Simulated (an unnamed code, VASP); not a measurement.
# SrCoN2 in VASP and in the unnamed code

```
Sr Co N
1.0
     3.71512    0.00000    0.00000
     0.00000    3.71512    0.00000
     0.00000    0.00000    3.93877
Sr Co N
1 1 2
Direct
  0.50000 0.50000 0.50000
  0.00000 0.00000 0.00000
  0.50000 0.00000 0.00000
  0.00000 0.50000 0.00000
```

Alike in both runs: task relaxation of cell and atoms; functional PBE; k mesh 6 × 6 × 4; occupations gaussian, width 0.1 eV; collinear spin.

|  | VASP | unnamed code |
| --- | --- | --- |
| version | VASP 6.6.1 | unnamed code |
| potentials or method | VASP PAW PBE potentials, release 64 (Sr_sv, Co, N) | scalar-relativistic, plane waves, PAW |
| plane-wave cutoff (eV) | 600 | 420 |
| valence electrons in the cell | 29 | 37 |

|  | VASP | unnamed code | unnamed code less VASP |
| --- | --- | --- | --- |
| gap on the k mesh at the Fermi level, each at its own relaxed structure (eV) | none | none | - |
| net moment per atom (μB) | 0.00 | 0.38 | +0.380 |
| size of the moment on the site where the two differ most (μB) | 0.00 | 0.80 | +0.804 |
| relaxed volume (Å³/atom) | 13.45 | 13.47 | +0.016 |
| relaxed length of the cell vector where the two differ most in proportion (Å) | 3.954 | 3.917 | -0.0370 |

The net moments are unlike, so the other rows may belong to different states. Site moments also hang on the region over which each program counts them. A gap of «none» marks a metal or a gap that the smearing closes. VASP's potentials hold 29 valence electrons a cell and the unnamed code's 37, so a difference there can come from the potentials and not from the codes.

The k mesh is coarse, so the values compare programs but aren't converged.

How long it took:

|  | VASP | unnamed code |
| --- | --- | --- |
| wall time | not given | 16 s |
| run on | 1 core | 1 thread |
| processor | Intel Xeon 6975P-C (Granite Rapids) | Intel Xeon Platinum 8488C (Sapphire Rapids) |
| launch command | `mpirun -np 1 vasp_std > vasp.out` | `dft run input.yaml --threads 1 --pin off --max-ram 2048MiB --backend cpu --events-out ev --progress --plain --runs-dir out` |

Each run was timed once on a host shared with other jobs, which can slow it. The unnamed code's time covers its whole relaxation, of 4 steps. The unnamed code was a development build.
